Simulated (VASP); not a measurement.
# Cu36Si (a cell with a defect) in VASP: a series of runs

The runs below take Cu36Si (a cell with a defect) through single point, with PBE.

All numbers are computed with VASP 6.6.1; they aren't measurements. Logs are shortened: lines on timing, memory, paths and dates and some standing lists are left out, and cuts for length are marked.

### 1 The cell of the first run

The cell holds a defect, 37 atoms: a = 7.701 Å, b = 7.701 Å, c = 10.268 Å, α = 60.00°, β = 60.00°, γ = 60.00°.

### 2 Single point, PBE

Input file INCAR:

```
SYSTEM = Cu36Si
PREC = Accurate
ENCUT = 520
EDIFF = 1E-6
ISMEAR = 1
SIGMA = 0.1
LREAL = Auto
LASPH = .TRUE.
NELM = 100
ALGO = Normal
ISIF = 2
LWAVE = .FALSE.
LCHARG = .FALSE.
GGA = PE
NBANDS = 224
LUSENCCL = .FALSE.
```

Input file KPOINTS:

```
Automatic mesh
0
G
  3 3 2
  0 0 0
```

Input file POSCAR:

```
Cu36Si
1.0
    0.0000000000      5.4455251000      5.4455251000
    5.4455251000      0.0000000000      5.4455251000
    7.2607001300      7.2607001300      0.0000000000
Cu Si
36 1
Direct
   -0.0040336790      0.0071872775     -0.0005756332
    0.0014493552     -0.0009070751      0.2552557559
   -0.0096616945      0.0070540488      0.5054458846
   -0.0070203514      0.0149297815      0.7457288420
   -0.0071553247      0.3301587022      0.0106692879
   -0.0107972140      0.3530995569      0.2464531613
   -0.0085901725      0.3483120480      0.4966215290
    0.0007437299      0.3366209808      0.7492428970
   -0.0067863979      0.6823757915     -0.0048771467
   -0.0069028238      0.6786106816      0.2486453741
    0.0056024900      0.6657162410      0.5024152540
   -0.0166837905      0.6668183386      0.7634887684
    0.3340795362     -0.0394978438      0.0184752844
    0.3305868519      0.0907688406      0.1845388153
    0.3238459042      0.0171575740      0.4946330155
    0.3327516570     -0.0062626651      0.7491556465
    0.3278588322      0.3852321790     -0.0311007886
    0.3264739336      0.3496092599      0.2449197692
    0.3355053859      0.3152851136      0.5004345221
    0.3284408697      0.2612870153      0.8011666776
    0.3291423631      0.6710392355     -0.0025043039
    0.3366534845      0.6460723136      0.2541916023
    0.3286088058      0.5445596973      0.5902136741
    0.3236499635      0.6956963618      0.7414037081
    0.6702415163      0.0076014708     -0.0162274984
    0.6594190522      0.0027281116      0.2450280232
    0.6676457152     -0.0112043373      0.4990951885
    0.6677369828     -0.0122349083      0.7494894986
    0.6630408333      0.3314663815     -0.0032361204
    0.6676502143      0.3215967180      0.2509678085
    0.6756785493      0.3182928126      0.4948400892
    0.6593772747      0.3399623482      0.7386556949
    0.6655564768      0.6549804536      0.0008735383
    0.6720447400      0.6683290285      0.2357635585
    0.6534434117      0.6691754116      0.4933024964
    0.6662073782      0.6599699632      0.7463575004
    0.3316190756      0.8142114706      0.3870213546
```

Potentials or basis: VASP PAW PBE potentials, release 64 (Cu, Si).

Run with:

```bash
cat potpaw_PBE.64/Cu/POTCAR potpaw_PBE.64/Si/POTCAR > POTCAR
mpirun -np 1 vasp_std > vasp.out
```

OUTCAR:

```text
SYSTEM = Cu36Si
   PREC = Accurate
   ENCUT = 520
   EDIFF = 1E-6
   ISMEAR = 1
   LREAL = Auto
   LASPH = .TRUE.
   NELM = 100
   ISIF = 2
   GGA = PE

 ion  position               nearest neighbor table
   1  0.996  0.007  0.999-  29 2.53   9 2.53   5 2.53  13 2.54  10 2.54   8 2.55  26 2.56  21 2.58
                            16 2.58   4 2.59  25 2.59   2 2.62
   2  0.001  0.999  0.255-  13 2.51  30 2.53   5 2.53  10 2.54  27 2.54  11 2.55   3 2.56   1 2.62
                            14 2.62   6 2.64  22 2.65  26 2.67  37 2.87
   3  0.990  0.007  0.505-  37 2.30  31 2.41  28 2.50   4 2.51  15 2.55   2 2.56  11 2.59   7 2.59
                            27 2.59  12 2.64   6 2.66
   4  0.993  0.015  0.746-  25 2.47  24 2.50   3 2.51   8 2.53  32 2.54  16 2.56   9 2.56   7 2.56
                            15 2.56   1 2.59  28 2.60  12 2.63
   5  0.993  0.330  0.011-  20 2.41  30 2.49   6 2.50  33 2.51   2 2.53   1 2.53  12 2.57  29 2.61
                            17 2.61   8 2.63   9 2.64  13 2.74
   6  0.989  0.353  0.246-  14 2.39  34 2.44  31 2.49   5 2.50  10 2.53   9 2.56   7 2.56  18 2.58
                            30 2.58   2 2.64   3 2.66  17 2.74
   7  0.991  0.348  0.497-  32 2.52  11 2.53  35 2.54  10 2.54  19 2.55  15 2.56   6 2.56   4 2.56
                            31 2.56  18 2.58   8 2.59   3 2.59
   8  0.001  0.337  0.749-   4 2.53  11 2.53  36 2.54  12 2.55   1 2.55  20 2.56  19 2.57  29 2.57
                             7 2.59  16 2.60   5 2.63  32 2.67
   9  0.993  0.682  0.995-  17 2.44  34 2.47  12 2.48  25 2.50   1 2.53  21 2.56   6 2.56   4 2.56
[... 43 lines left out ...]
  31  0.676  0.318  0.495-  23 2.36   3 2.41   6 2.49  30 2.52  32 2.53  27 2.55   7 2.56  28 2.58
                            19 2.60  35 2.61  34 2.68
  32  0.659  0.340  0.739-  17 2.48   7 2.52  35 2.53  31 2.53  36 2.53   4 2.54  25 2.54  20 2.61
                            28 2.63  29 2.63  24 2.67   8 2.67
  33  0.666  0.655  0.001-  12 2.44  13 2.46  34 2.49   5 2.51  29 2.52  21 2.55  22 2.57  30 2.57
                            28 2.57  36 2.59   9 2.61  25 2.65
  34  0.672  0.668  0.236-  37 2.30   6 2.44   9 2.47  33 2.49  26 2.58  35 2.58  22 2.58  10 2.58
                            25 2.60  30 2.61  31 2.68
  35  0.653  0.669  0.493-  32 2.53   7 2.54  27 2.55  24 2.55  26 2.56  10 2.57  34 2.58  15 2.61
                            31 2.61  36 2.61  23 2.67  37 2.70  11 2.75
  36  0.666  0.660  0.746-  32 2.53   8 2.54  27 2.54  24 2.54  28 2.55  29 2.55  12 2.56  11 2.56
                            16 2.57  21 2.59  33 2.59  35 2.61
  37  0.332  0.814  0.387-  23 2.08  14 2.10  22 2.28  15 2.29  34 2.30   3 2.30  35 2.70  11 2.75
                             2 2.87  26 2.91

  LATTYP: Found a base centered monoclinic cell.
 ALAT       =    13.3387578765
 B/A-ratio  =     0.5773502692
 C/A-ratio  =     0.7698003586
 COS(beta)  =    -0.5773502692

  Lattice vectors:

 A1 = (   0.0000000000,  -5.4455251000,  -5.4455251000)
 A2 = (  -5.4455251000,   0.0000000000,  -5.4455251000)
 A3 = (   7.2607001300,   7.2607001300,   0.0000000000)

Analysis of symmetry for initial positions (statically):
=====================================================================
 Subroutine PRICEL returns:
 Original cell was already a primitive cell.

 Routine SETGRP: Setting up the symmetry group for a
 base centered monoclinic supercell.

 Subroutine GETGRP returns: Found  1 space group operations
 (whereof  1 operations were pure point group operations)
 out of a pool of  4 trial point group operations.

The static configuration has the point symmetry C_1 .

Analysis of symmetry for dynamics (positions and initial velocities):
=====================================================================
 Subroutine PRICEL returns:
 Original cell was already a primitive cell.

 Routine SETGRP: Setting up the symmetry group for a
 base centered monoclinic supercell.

 Subroutine GETGRP returns: Found  1 space group operations
 (whereof  1 operations were pure point group operations)
 out of a pool of  4 trial point group operations.

The dynamic configuration has the point symmetry C_1 .

 Subroutine INISYM returns: Found  1 space group operations
 (whereof  1 operations are pure point group operations),
 and found     1 'primitive' translations

----------------------------------------------------------------------------------------

                                     Primitive cell

  volume of cell :     430.6139

  direct lattice vectors                    reciprocal lattice vectors
     0.000000000  5.445525100  5.445525100    -0.091818510  0.091818510  0.091818510
     5.445525100  0.000000000  5.445525100     0.091818510 -0.091818510  0.091818510
     7.260700130  7.260700130  0.000000000     0.068863882  0.068863882 -0.068863882

  length of vectors
     7.701135451  7.701135451 10.268180596     0.159034324  0.159034324  0.119275743

[... 69 lines left out ...]
 SYSTEM =  Cu36Si
   PREC   = accura    normal or accurate (medium, high low for compatibility)
   ISTART =      0    job   : 0-new  1-cont  2-samecut
   ICHARG =      2    charge: 1-file 2-atom 10-const
   ISPIN  =      1    spin polarized calculation?
   LNONCOLLINEAR =      F non collinear calculations
   LSORBIT =      F    spin-orbit coupling
   LASPH  =      T    aspherical Exc in radial PAW
   ENCUT  =  520.0 eV  38.22 Ry    6.18 a.u.  14.32 14.32 19.09*2*pi/ulx,y,z
   NELM   =    100;   NELMIN=  2; NELMDL= -5     # of ELM steps
   EDIFF  = 0.1E-05   stopping-criterion for ELM
   LREAL  =      T    real-space projection
   EDIFFG = 0.1E-04   stopping-criterion for IOM
   NSW    =      0    number of steps for IOM
   IBRION =     -1    ionic relax: 0-MD 1-quasi-New 2-CG
   NFREE  =      0    steps in history (QN), initial steepest desc. (CG)
   ISIF   =      2    stress and relaxation
   ISYM   =      2    0-nonsym 1-usesym 2-fastsym
   POTIM  = 0.5000    time-step for ionic-motion
   TEBEG  =    0.0;   TEEND  =   0.0 temperature during run
   PSTRESS=    0.0 pullay stress
   NELECT =     400.0000    total number of electrons
   NUPDOWN=      -1.0000    fix difference up-down
   EMIN   =  10.00;   EMAX   =-10.00  energy-range for DOS
   EFERMI =   0.00;   METHOD = LEGACY
   ISMEAR =     1;   SIGMA  =   0.10  broadening in eV -4-tet -1-fermi 0-gaus
   EFERMI_NEDOS =   21; number of points for ismear=-14 and -15
   IALGO  =     38    algorithm
   IMIX   =      4    mixing-type and parameters
     AMIX     =   0.40;   BMIX     =  1.00
     AMIX_MAG =   1.60;   BMIX_MAG =  1.00
  volume/ion in A,a.u.               =      11.64        78.54
  Fermi-wavevector in a.u.,A,eV,Ry     =   1.597345  3.018545 34.715430  2.551512
  Thomas-Fermi vector in A             =   2.694966
   LORBIT       =      0    0 simple, 1 ext, 2 COOP (PROOUT), +10 PAW based schemes
   GGA     = PE    functional components
   LHFCALC =     F    Hartree Fock is set to
   AEXX    =    0.0000 exact exchange contribution
   IVDW    =     0    specifies the selected vdW correction
   LEPSILON=     F    determine dielectric tensor
   LRPA    =     F    only Hartree local field effects (RPA)
 non-spin polarized calculation
 Methfessel and Paxton  Order N= 1 SIGMA  =   0.10
  energy-cutoff  :      520.00
  volume of cell :      430.61
 maximum number of plane-waves:     11618
 NGX is ok and might be reduce to    60

 number of electron     400.0000003 magnetization

 Free energy of the ion-electron system (eV)
  ---------------------------------------------------
  ext. energy  EPLUGINS =         0.00000000
  ---------------------------------------------------
  free energy    TOTEN  =      -136.50084769 eV

  energy without entropy =     -136.50114177  energy(sigma->0) =     -136.50094572

 E-fermi :   7.9519     XC(G=0): -12.7812

 val. band max:        7.9426473745   @ k =   0.0000  -0.3333   0.0000
 cond. band min:       7.9872789798   @ k =  -0.3333   0.3333   0.0000
 fundamental gap:      0.0446316052
 Fermi energy:         7.9518503322

 k-point     1 :       0.0000    0.0000    0.0000
  band No.  band energies     occupation
      1      -2.5919      2.00000
      2      -0.7273      2.00000
      3       0.3438      2.00000
      4       0.9065      2.00000
      5       1.1864      2.00000
      6       1.3378      2.00000
[... 2139 lines left out ...]
    211       9.6311     -0.00000
    212       9.7336     -0.00000
 [bands above 212 left out]

------------------------ aborting loop because EDIFF is reached ----------------------------------------

  FORCE on cell =-STRESS in cart. coord.  units (eV):
  Direction    XX          YY          ZZ          XY          YZ          ZX
  --------------------------------------------------------------------------------------
  -------------------------------------------------------------------------------------
  Total       26.1517742     19.1172655     22.3546163      1.3185932    -12.0414575      1.7338289
  in kB       97.3024366     71.1292664     83.1744193      4.9060659    -44.8024348      6.4510262
  external PRESSURE =      83.8687074 kB  Pullay stress =       0.0000000 kB

 VOLUME and BASIS-vectors are now :
 -----------------------------------------------------------------------------
  energy-cutoff  :      520.00
  volume of cell :      430.61
      direct lattice vectors                 reciprocal lattice vectors
     0.000000000  5.445525100  5.445525100    -0.091818510  0.091818510  0.091818510
     5.445525100  0.000000000  5.445525100     0.091818510 -0.091818510  0.091818510
     7.260700130  7.260700130  0.000000000     0.068863882  0.068863882 -0.068863882

 POSITION                                       TOTAL-FORCE (eV/Angst)
 -----------------------------------------------------------------------------------
      7.29566     12.68008      5.46270         0.000748      0.001803     -0.000282
      7.29392      1.86123      5.44848         0.000540      0.002358      0.000236
      3.70830      9.06280      5.43133         0.002951     -0.004412     -0.001920
      5.49581     10.82181      5.48860         0.000693     -0.001177      0.000754
      1.87535      5.48403      7.20445        -0.000092      0.002148      0.000516
      3.71224      7.17615      7.30954         0.001601      0.000827     -0.001954
[... 29 lines left out ...]
      9.01296      9.04693      7.22173        -0.000239     -0.001061     -0.000643
      7.24385      4.61589      6.23965        -0.000831     -0.012167      0.020633
 -----------------------------------------------------------------------------------
    total drift:                                0.000931      0.001004     -0.000362

  FREE ENERGIE OF THE ION-ELECTRON SYSTEM (eV)
  ---------------------------------------------------
  free  energy   TOTEN  =      -136.5008476946 eV

  energy  without entropy=     -136.5011417663  energy(sigma->0) =     -136.50094572
```

It took 9.2 min on 1 × NVIDIA H100 80GB with 1 thread of AMD EPYC 7R13 (Zen 3), shared host; peak memory 2 GiB.

What came out:

- Free energy: -136.5008 eV
- Pressure: 8.4 GPa
- Largest force: 0.024 eV/Å
- Band gap on the k mesh: zero (bands 200 and 201 overlap by 0.56 eV)

Forces in eV/Å, atoms in the order of the input:
```
Cu   0.001  0.002  0.000
Cu   0.001  0.002  0.000
Cu   0.003 -0.004 -0.002
Cu   0.001 -0.001  0.001
Cu   0.000  0.002  0.001
Cu   0.002  0.001 -0.002
Cu   0.003 -0.001  0.002
Cu   0.001 -0.001  0.000
Cu   0.002  0.000 -0.004
Cu  -0.002  0.002  0.001
Cu  -0.001 -0.003 -0.002
Cu  -0.003  0.004  0.000
Cu   0.003 -0.004  0.005
Cu  -0.002 -0.012  0.012
Cu   0.006 -0.001  0.007
Cu   0.000  0.000  0.001
Cu  -0.005  0.005 -0.007
Cu   0.001  0.001  0.001
Cu   0.000  0.003 -0.004
Cu   0.002 -0.004  0.003
Cu   0.003  0.002 -0.001
Cu  -0.005 -0.001 -0.005
Cu   0.000  0.012 -0.019
Cu  -0.002 -0.002  0.000
Cu   0.002  0.001 -0.003
Cu   0.000 -0.001 -0.002
Cu   0.000 -0.001 -0.001
Cu   0.001  0.000  0.003
Cu   0.000  0.000 -0.003
Cu  -0.004  0.003 -0.001
Cu   0.000  0.001 -0.001
Cu  -0.002  0.002  0.000
Cu   0.000  0.001 -0.001
Cu  -0.005  0.002 -0.001
Cu   0.000  0.002  0.004
Cu   0.000 -0.001 -0.001
Si  -0.001 -0.012  0.021
```

Caveat: the k points lie up to 0.37 Å⁻¹ apart, too coarse for converged energies and pressures of a metal.

### 3 Single point, PBE

Input file INCAR:

```
SYSTEM = Cu36Si
PREC = Accurate ; ENCUT = 520
EDIFF = 1E-7 ; ISMEAR = 1
SIGMA = 0.1 ; LREAL = Auto
LASPH = .True. ; NELM = 60
ALGO = Normal ; ISIF = 2
LWAVE = .False. ; LCHARG = .False.
GGA = PE ; NBANDS = 224
LUSENCCL = .False.
```

Input file KPOINTS:

```
Automatic mesh
0
Gamma
  4 4 3
  0 0 0
```

Input file POSCAR:

```
Cu36Si
1.0
    0.0000000000      5.4455251000      5.4455251000
    5.4455251000      0.0000000000      5.4455251000
    7.2607001300      7.2607001300      0.0000000000
Cu Si
36 1
Direct
   -0.0040337300      0.0071872400     -0.0005755500
    0.0014493100     -0.0009070200      0.2552557400
   -0.0096617300      0.0070540200      0.5054459500
   -0.0070203200      0.0149298100      0.7457287900
   -0.0071552700      0.3301587300      0.0106693000
   -0.0107971600      0.3530995800      0.2464531700
   -0.0085901600      0.3483120200      0.4966215700
    0.0007436800      0.3366209700      0.7492429500
   -0.0067864300      0.6823758100     -0.0048771700
   -0.0069028400      0.6786106100      0.2486453800
    0.0056024500      0.6657162400      0.5024152700
   -0.0166839000      0.6668183700      0.7634888000
    0.3340794500     -0.0394978400      0.0184752800
    0.3305869200      0.0907688400      0.1845388000
    0.3238459600      0.0171575400      0.4946330200
    0.3327516600     -0.0062626000      0.7491556200
    0.3278587800      0.3852322000     -0.0311008100
    0.3264738500      0.3496092600      0.2449198300
    0.3355054700      0.3152850900      0.5004344800
    0.3284408500      0.2612869800      0.8011667500
    0.3291423500      0.6710392800     -0.0025043300
    0.3366535000      0.6460723600      0.2541915300
    0.3286089000      0.5445596500      0.5902136500
    0.3236499300      0.6956963000      0.7414037000
    0.6702415100      0.0076014300     -0.0162274600
    0.6594190500      0.0027280600      0.2450280000
    0.6676457900     -0.0112043200      0.4990951100
    0.6677370400     -0.0122349400      0.7494895100
    0.6630407700      0.3314663700     -0.0032360900
    0.6676502100      0.3215966700      0.2509678800
    0.6756785500      0.3182928300      0.4948401100
    0.6593772500      0.3399622900      0.7386557400
    0.6655564300      0.6549805500      0.0008735300
    0.6720446800      0.6683290600      0.2357635700
    0.6534434000      0.6691754800      0.4933024500
    0.6662073300      0.6599699700      0.7463575400
    0.3316189700      0.8142115000      0.3870214000
```

Potentials or basis: VASP PAW PBE potentials, release 64 (Cu, Si).

Run with:

```bash
cat potpaw_PBE.64/Cu/POTCAR potpaw_PBE.64/Si/POTCAR > POTCAR
mpirun -np 1 vasp_std > vasp.out
```

Wall time 27 min (1 × NVIDIA H100 80GB with 1 thread of AMD EPYC 7R13 (Zen 3), shared host); peak memory 2.6 GiB.

Results (log left out):

```
Free energy            : -136.4936 eV
Pressure               : 8.5 GPa
Largest force          : 0.053 eV/Å
Band gap on the k mesh : zero (bands 200 and 201 overlap by 0.92 eV)
```

Forces on the atoms (eV/Å):
```
Cu  -0.001  0.005  0.001
Cu  -0.017  0.016 -0.003
Cu   0.024 -0.012 -0.046
Cu   0.000  0.035 -0.007
Cu  -0.008  0.007  0.026
Cu   0.014  0.033 -0.022
Cu  -0.008  0.024  0.010
Cu   0.012  0.036 -0.007
Cu   0.006  0.013  0.015
Cu   0.002  0.002  0.002
Cu   0.025 -0.002  0.005
Cu   0.014  0.020  0.014
Cu  -0.001 -0.018 -0.004
Cu  -0.027 -0.020  0.016
Cu   0.012  0.036  0.004
Cu   0.000  0.007 -0.008
Cu  -0.014  0.007 -0.018
Cu   0.010  0.012  0.005
Cu  -0.010 -0.016 -0.011
Cu   0.010  0.013  0.003
Cu   0.003  0.000 -0.002
Cu  -0.011 -0.041 -0.011
Cu   0.024  0.019 -0.015
Cu   0.012  0.015  0.015
Cu  -0.023 -0.014 -0.013
Cu  -0.019 -0.006 -0.010
Cu  -0.011  0.004 -0.001
Cu  -0.007 -0.020 -0.016
Cu  -0.007 -0.030 -0.001
Cu  -0.001 -0.033  0.001
Cu  -0.005 -0.033  0.012
Cu   0.016 -0.004 -0.022
Cu   0.010 -0.030  0.013
Cu  -0.033  0.012  0.035
Cu   0.012 -0.016  0.011
Cu  -0.004 -0.008 -0.001
Si   0.001 -0.013  0.030
```

Stress tensor (GPa, compression positive):
```
 9.97 -0.54  1.21
-0.54  7.07 -4.13
 1.21 -4.13  8.57
```

Levels at points of the mesh, in eV from the Fermi level:
```tsv
k point	band 196	band 197	band 198	band 199	band 200	band 201	band 202	band 203	band 204	band 205
(0.00, 0.00, 0.00)	-1.02	-0.77	-0.68	-0.29	0.35	0.58	0.85	1.00	1.03	1.06
(0.50, 0.00, 0.00)	-0.47	-0.44	-0.24	-0.02	0.03	0.15	0.17	0.34	0.58	0.61
(0.00, 0.50, 0.00)	-0.45	-0.40	-0.15	-0.05	0.06	0.12	0.21	0.23	0.38	0.59
(0.50, 0.50, 0.00)	-0.61	-0.56	-0.55	-0.53	-0.09	0.10	0.12	0.31	0.47	0.56
```

The gap in the log of VASP goes by the Fermi energy; the results here count the filled bands.